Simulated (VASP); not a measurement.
ZnSnP2, 4 atoms in the cell. It takes space group Pmm2 (No. 25, orthorhombic). The conventional cell has a = 3.837 Å, b = 4.005 Å, c = 5.630 Å, α = 90.00°, β = 90.00°, γ = 90.00°. Zn (site symmetry mm2) has 4 P at 2.33 to 2.35 Å within 3.1 Å. Sn (site symmetry mm2) has 4 P at 2.48 to 2.50 Å within 3.3 Å. Within 3.1 Å of P (site symmetry mm2) lie 2 Zn at 2.35 Å and 2 Sn at 2.48 Å. Within 3.1 Å of P (site symmetry mm2) lie 2 Zn at 2.33 Å and 2 Sn at 2.50 Å.  This cell differs from its parent crystal: uniaxial x strain -4.2%.

* Program: VASP 6.6.1
* Task: single point
* Functional: PBE
* Potentials or basis: VASP PAW PBE potentials, release 64 (Zn, Sn_d, P)
* Cutoff: 500 eV
* k mesh: 6 × 6 × 4
* Occupations: fermi-dirac, width 0.02 eV
* Spin: no spin polarisation
* Dipole correction: no
* Further INCAR settings: ALGO = Normal; EDIFF = 1e-06; NBANDS = 26

Potentials or basis: VASP PAW PBE potentials, release 64 (Zn, Sn_d, P).

Command:

```bash
$ cat potpaw_PBE.64/Zn/POTCAR potpaw_PBE.64/Sn_d/POTCAR potpaw_PBE.64/P/POTCAR > POTCAR
$ mpirun -np 1 vasp_std > vasp.out
```

Hardware: 1 thread of Intel Xeon 8259CL, on a shared host.

How long does it take, and how much memory?

Run time: 90 s on 1 thread of Intel Xeon 8259CL (shared host), peak memory 0.24 GiB. Counts: scf iterations 14, k points 48.
